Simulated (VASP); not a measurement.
## Hf7S: single point with PBE

The system is Hf7S.

```
Hf S
1.0
     0.00000    4.39639    4.39639
     4.39639    0.00000    4.39639
     4.39639    4.39639    0.00000
Hf S
7 1
Cartesian
  2.1982 2.1982 0.0000
  2.1982 4.3964 2.1982
  4.3964 2.1982 2.1982
  2.1982 2.1982 4.3964
  2.1982 0.0000 2.1982
  0.0000 2.1982 2.1982
  4.3964 4.3964 4.3964
  0.0000 0.0000 0.0000
```

The cell was generated, and may not be a known phase.

```json
{
  "Program": "VASP 6.6.1",
  "Task": "single point",
  "Functional": "PBE",
  "Potentials or basis": "VASP PAW PBE potentials, release 64 (Hf_pv, S)",
  "Cutoff": "500 eV",
  "k mesh": "3 × 3 × 3",
  "Occupations": "gaussian, width 0.2 eV",
  "Spin": "no spin polarisation",
  "Dipole correction": "no",
  "Further INCAR settings": "ALGO = Normal; EDIFF = 1e-06; NBANDS = 48"
}
```

```yaml
Pressure: -0.9 GPa
Band_gap_on_the_k_mesh: zero (bands 38 and 39 overlap by 1.18 eV)
```

Levels at points of the mesh, in eV from the Fermi level:
```
           k point  band 33  band 34  band 35  band 36  band 37  band 38  band 39  band 40
(0.00, 0.00, 0.00)    -1.83    -1.83    -1.83    -0.09     0.91     1.07     1.07     1.07
```

It took 54 s on 1 thread of Intel Xeon 8481C (shared host), peak memory 0.31 GiB.

Caveat: the k points lie up to 0.41 Å⁻¹ apart, too coarse for converged energies and pressures of a metal; spin-orbit coupling is left out, which moves the levels of the heavy elements.
